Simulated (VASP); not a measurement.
# MnO (Cm) in VASP: notebook

MnO is run at these levels: LDA, PBE; tasks: single point.

Everything below comes from runs of VASP 6.6.1. Logs are shortened: lines on timing, memory, paths and dates and some standing lists are left out, and cuts for length are marked.

## Step 1: The cell of the first run

Symmetry: Cm, No. 8, monoclinic system. The conventional cell has a = 5.982 Å, b = 3.457 Å, c = 3.463 Å, α = 90.00°, β = 125.23°, γ = 90.00°. Mn (site symmetry m) has 4 O at 2.12 Å within 2.8 Å. Within 2.8 Å of O (site symmetry m) lie 4 Mn at 2.12 Å.

## Step 2: Single point, LDA, collinear spin, ferromagnetic start

INCAR reads:

```
ALGO = Normal ; EDIFF = 1E-6
ENCUT = 520 ; ISIF = 2
ISMEAR = -1 ; ISPIN = 2
LASPH = True ; LCHARG = True
LELF = True ; LMAXMIX = 4
LORBIT = 11 ; LREAL = False
LVHAR = True ; LWAVE = False
MAGMOM = 4 0 ; NBANDS = 20
NELM = 150 ; PREC = Accurate
SIGMA = 0.05
```

KPOINTS reads:

```
k-points
0
Gamma
  9 9 9
```

POSCAR reads:

```
MnO
1.0
    2.9909715306     -1.7283524491      0.0000000000
    2.9909715306      1.7283524491      0.0000000000
   -1.9977723729      0.0000000000      2.8289211086
Mn O
1 1
Direct
    0.5001990000      0.5001990000      0.5006650000
    0.7498025000      0.7498025000      0.2493360000
```

Potentials or basis: VASP PAW LDA potentials, release 64 (Mn_pv, O).

Started as:

```bash
cat potpaw_LDA.64/Mn_pv/POTCAR potpaw_LDA.64/O/POTCAR > POTCAR
mpirun -np 1 vasp_std > vasp.out
```

OUTCAR:

```text
EDIFF = 1E-6
   ENCUT = 520
   ISIF = 2
   ISMEAR = -1
   ISPIN = 2
   LASPH = True
   LORBIT = 11
   LREAL = False
   NELM = 150
   PREC = Accurate

 ion  position               nearest neighbor table
   1  0.500  0.500  0.501-   2 2.12   2 2.12   2 2.12   2 2.12
   2  0.750  0.750  0.249-   1 2.12   1 2.12   1 2.12   1 2.12

  LATTYP: Found a base centered monoclinic cell.
 ALAT       =     5.9819430612
 B/A-ratio  =     0.5778565364
 C/A-ratio  =     0.5789455757
 COS(beta)  =    -0.5768541066

  Lattice vectors:

 A1 = (   2.9909715306,  -1.7283524491,   0.0000000000)
 A2 = (   2.9909715306,   1.7283524491,   0.0000000000)
 A3 = (  -1.9977723729,   0.0000000000,   2.8289211086)

Analysis of symmetry for initial positions (statically):
=====================================================================
 Subroutine PRICEL returns:
 Original cell was already a primitive cell.

 Routine SETGRP: Setting up the symmetry group for a
 base centered monoclinic supercell.

 Subroutine GETGRP returns: Found  2 space group operations
 (whereof  2 operations were pure point group operations)
 out of a pool of  4 trial point group operations.

The static configuration has the point symmetry C_1h.

Analysis of symmetry for dynamics (positions and initial velocities):
=====================================================================
 Subroutine PRICEL returns:
 Original cell was already a primitive cell.

 Routine SETGRP: Setting up the symmetry group for a
 base centered monoclinic supercell.

 Subroutine GETGRP returns: Found  2 space group operations
 (whereof  2 operations were pure point group operations)
 out of a pool of  4 trial point group operations.

The dynamic configuration has the point symmetry C_1h.

Analysis of structural, dynamic, and magnetic symmetry:
=====================================================================
 Subroutine PRICEL returns:
 Original cell was already a primitive cell.

 Routine SETGRP: Setting up the symmetry group for a
 base centered monoclinic supercell.

 Subroutine GETGRP returns: Found  2 space group operations
 (whereof  2 operations were pure point group operations)
 out of a pool of  4 trial point group operations.

The overall configuration has the point symmetry C_1h.

 Subroutine INISYM returns: Found  2 space group operations
 (whereof  2 operations are pure point group operations),
 and found     1 'primitive' translations

----------------------------------------------------------------------------------------

                                     Primitive cell

  volume of cell :      29.2479

  direct lattice vectors                    reciprocal lattice vectors
     2.990971531 -1.728352449  0.000000000     0.167169762 -0.289292847  0.118054594
     2.990971531  1.728352449  0.000000000     0.167169762  0.289292847  0.118054594
    -1.997772373  0.000000000  2.828921109     0.000000000  0.000000000  0.353491653

  length of vectors
     3.454433801  3.454433801  3.463219469     0.354362763  0.354362763  0.353491653

  position of ions in fractional coordinates (direct lattice)
     0.500199000  0.500199000  0.500665000
     0.749802500  0.749802500  0.249336000

  ion indices of the primitive-cell ions
   primitive index   ion index
                 1           1
                 2           2

----------------------------------------------------------------------------------------

 KPOINTS: k-points

Automatic generation of k-mesh.
 Grid dimensions read from file:
 generate k-points for:    9    9    9

 Generating k-lattice:

  Cartesian coordinates                     Fractional coordinates (reciprocal lattice)
     0.018574418 -0.032143650  0.013117177     0.111111111 -0.000000000  0.000000000
     0.018574418  0.032143650  0.013117177    -0.000000000  0.111111111  0.000000000
     0.000000000  0.000000000  0.039276850     0.000000000  0.000000000  0.111111111

  Length of vectors
     0.039373640  0.039373640  0.039276850

  Shift w.r.t. Gamma in fractional coordinates (k-lattice)
     0.000000000  0.000000000  0.000000000

 Subroutine IBZKPT returns following result:
 ===========================================

 Found    205 irreducible k-points:

 Following reciprocal coordinates:
            Coordinates               Weight
  0.000000  0.000000  0.000000      1.000000
  0.111111  0.000000  0.000000      4.000000
  0.222222  0.000000  0.000000      4.000000
  0.333333  0.000000  0.000000      4.000000
  0.444444  0.000000  0.000000      4.000000
  0.111111  0.111111  0.000000      2.000000
[... 16 lines left out ...]
 -0.333333  0.333333  0.000000      2.000000
  0.444444  0.444444  0.000000      2.000000
 [... further k-points ...]
   k-points           NKPTS =    205   k-points in BZ     NKDIM =    205   number of bands    NBANDS=     20
   number of dos      NEDOS =    301   number of ions     NIONS =      2
   total plane-waves  NPLWV =  21952
   dimension x,y,z NGX =    28 NGY =   28 NGZ =   28
   dimension x,y,z NGXF=    56 NGYF=   56 NGZF=   56
   ions per type =               1   1
   NGX,Y,Z   is equivalent  to a cutoff of  13.48, 13.48, 13.44 a.u.
   NGXF,Y,Z  is equivalent  to a cutoff of  26.95, 26.95, 26.88 a.u.
 SYSTEM =  unknown system
   PREC   = accura    normal or accurate (medium, high low for compatibility)
   ISTART =      0    job   : 0-new  1-cont  2-samecut
   ICHARG =      2    charge: 1-file 2-atom 10-const
   ISPIN  =      2    spin polarized calculation?
   LNONCOLLINEAR =      F non collinear calculations
   LSORBIT =      F    spin-orbit coupling
   LASPH  =      T    aspherical Exc in radial PAW
   ENCUT  =  520.0 eV  38.22 Ry    6.18 a.u.   6.42  6.42  6.44*2*pi/ulx,y,z
   NELM   =    150;   NELMIN=  2; NELMDL= -5     # of ELM steps
   EDIFF  = 0.1E-05   stopping-criterion for ELM
   LREAL  =      F    real-space projection
   EDIFFG = 0.1E-04   stopping-criterion for IOM
   NSW    =      0    number of steps for IOM
   IBRION =     -1    ionic relax: 0-MD 1-quasi-New 2-CG
   NFREE  =      0    steps in history (QN), initial steepest desc. (CG)
   ISIF   =      2    stress and relaxation
   ISYM   =      2    0-nonsym 1-usesym 2-fastsym
   POTIM  = 0.5000    time-step for ionic-motion
   TEBEG  =    0.0;   TEEND  =   0.0 temperature during run
   PSTRESS=    0.0 pullay stress
   NELECT =      19.0000    total number of electrons
   NUPDOWN=      -1.0000    fix difference up-down
   EMIN   =  10.00;   EMAX   =-10.00  energy-range for DOS
   EFERMI =   0.00;   METHOD = LEGACY
   ISMEAR =    -1;   SIGMA  =   0.05  broadening in eV -4-tet -1-fermi 0-gaus
   EFERMI_NEDOS =   21; number of points for ismear=-14 and -15
   IALGO  =     38    algorithm
   IMIX   =      4    mixing-type and parameters
     AMIX     =   0.40;   BMIX     =  1.00
     AMIX_MAG =   1.60;   BMIX_MAG =  1.00
  volume/ion in A,a.u.               =      14.62        98.69
  Fermi-wavevector in a.u.,A,eV,Ry     =   1.417841  2.679331 27.351429  2.010273
  Thomas-Fermi vector in A             =   2.539029
   LORBIT       =     11    0 simple, 1 ext, 2 COOP (PROOUT), +10 PAW based schemes
   GGA     = CA    functional components
   LHFCALC =     F    Hartree Fock is set to
   AEXX    =    0.0000 exact exchange contribution
   IVDW    =     0    specifies the selected vdW correction
   LEPSILON=     F    determine dielectric tensor
   LRPA    =     F    only Hartree local field effects (RPA)
 spin polarized calculation
  energy-cutoff  :      520.00
  volume of cell :       29.25
 maximum number of plane-waves:       803
 NGX is ok and might be reduce to    28
   NGX = 13   NGY = 13   NGZ = 13

 number of electron      19.0000002 magnetization       4.9683284

 Free energy of the ion-electron system (eV)
  ---------------------------------------------------
  ext. energy  EPLUGINS =         0.00000000
  ---------------------------------------------------
  free energy    TOTEN  =       -17.26686280 eV

  energy without entropy =      -17.26208619  energy(sigma->0) =      -17.26447449

 E-fermi :   4.3496     XC(G=0): -10.6335

 val. band max:        4.3426848088   @ k =  -0.1111  -0.1111   0.1111
 cond. band min:       4.3888586064   @ k =  -0.1111  -0.1111   0.1111
 fundamental gap:      0.0461737976
 Fermi energy:         4.3496045111

 spin component 1

 k-point     1 :       0.0000    0.0000    0.0000
  band No.  band energies     occupation
      1     -45.4960      1.00000
      2     -45.4956      1.00000
      3     -45.4948      1.00000
      4     -14.5339      1.00000
      5      -1.2399      1.00000
      6      -1.2279      1.00000
[... 12 lines left out ...]
     19      20.9479      0.00000
     20      20.9970      0.00000
[... 507 lines left out ...]
 k-point    24 :       0.4444    0.4444    0.0000
  band No.  band energies     occupation
      1     -45.5169      1.00000
      2     -45.5037      1.00000
      3     -45.5032      1.00000
      4     -14.0155      1.00000
      5      -2.1657      1.00000
      6      -0.5155      1.00000
[... 12 lines left out ...]
     19      25.1646      0.00000
     20      28.1253      0.00000

 [... further k-points ...]

 spin component 2

 k-point     1 :       0.0000    0.0000    0.0000
  band No.  band energies     occupation
      1     -41.1631      1.00000
      2     -41.1628      1.00000
      3     -41.1617      1.00000
      4     -14.0718      1.00000
      5       0.0209      1.00000
      6       0.0345      1.00000
[... 12 lines left out ...]
     19      22.2225      0.00000
     20      22.2439      0.00000
[... 507 lines left out ...]
 k-point    24 :       0.4444    0.4444    0.0000
  band No.  band energies     occupation
      1     -41.1914      1.00000
      2     -41.1734      1.00000
      3     -41.1727      1.00000
      4     -13.5608      1.00000
      5      -1.2624      1.00000
      6       0.2798      1.00000
[... 12 lines left out ...]
     19      25.8972      0.00000
     20      29.0458      0.00000

 [... further k-points ...]

------------------------ aborting loop because EDIFF is reached ----------------------------------------

  FORCE on cell =-STRESS in cart. coord.  units (eV):
  Direction    XX          YY          ZZ          XY          YZ          ZX
  --------------------------------------------------------------------------------------
  -------------------------------------------------------------------------------------
  Total       -2.6036057     -2.6086014     -2.6463822      0.0000000      0.0000000      0.0052701
  in kB     -142.6232662   -142.8969275   -144.9665271      0.0000000      0.0000000      0.2886888
  external PRESSURE =    -143.4955736 kB  Pullay stress =       0.0000000 kB

 VOLUME and BASIS-vectors are now :
 -----------------------------------------------------------------------------
  energy-cutoff  :      520.00
  volume of cell :       29.25
      direct lattice vectors                 reciprocal lattice vectors
     2.990971531 -1.728352449  0.000000000     0.167169762 -0.289292847  0.118054594
     2.990971531  1.728352449  0.000000000     0.167169762  0.289292847  0.118054594
    -1.997772373  0.000000000  2.828921109     0.000000000  0.000000000  0.353491653

 POSITION                                       TOTAL-FORCE (eV/Angst)
 -----------------------------------------------------------------------------------
      1.99195      0.00000      1.41634         0.000758      0.000000     -0.003499
      3.98716      0.00000      0.70535        -0.000758      0.000000      0.003499
 -----------------------------------------------------------------------------------
    total drift:                               -0.000025      0.000000      0.000191

  FREE ENERGIE OF THE ION-ELECTRON SYSTEM (eV)
  ---------------------------------------------------
  free  energy   TOTEN  =       -17.2668627958 eV

  energy  without entropy=      -17.2620861854  energy(sigma->0) =      -17.26447449

 total charge

# of ion       s       p       d       tot
------------------------------------------
    1        0.226   6.190   4.923  11.340
    2        1.542   3.385   0.000   4.928
--------------------------------------------------
tot          1.769   9.576   4.923  16.268

 magnetization (x)

# of ion       s       p       d       tot
------------------------------------------
    1        0.032   0.047   4.304   4.383
    2        0.017   0.179   0.000   0.196
--------------------------------------------------
tot          0.049   0.227   4.304   4.579
```

It took 3.4 min on 1 thread of AMD EPYC 9R45 (Zen 5), shared host; peak memory 0.25 GiB.

Results:

```
Free energy                                           : -17.2669 eV
Pressure                                              : -14.3 GPa
Largest force                                         : 0.004 eV/Å
Band gap on the k mesh                                : zero (filled and empty bands overlap)
Net moment                                            : 4.97 μB per cell
Site moments                                          : Mn +4.38; O +0.20 μB
Valence electrons inside the program's atomic spheres : Mn 11.34; O 4.93
```

Forces on the atoms (eV/Å):
```
Mn   0.001  0.000 -0.003
O   -0.001  0.000  0.003
```

Caveat: the cell stands under tension; a cell with one magnetic atom can't hold antiferromagnetic order, which such compounds often take; semilocal functionals often make such compounds metallic where correlation or magnetic order opens a gap, which also shifts bond lengths. With open d or f shells a metallic result of LDA can be an artefact of self-interaction; +U or a hybrid may open a gap.

(Continued in part 2 of 2.)
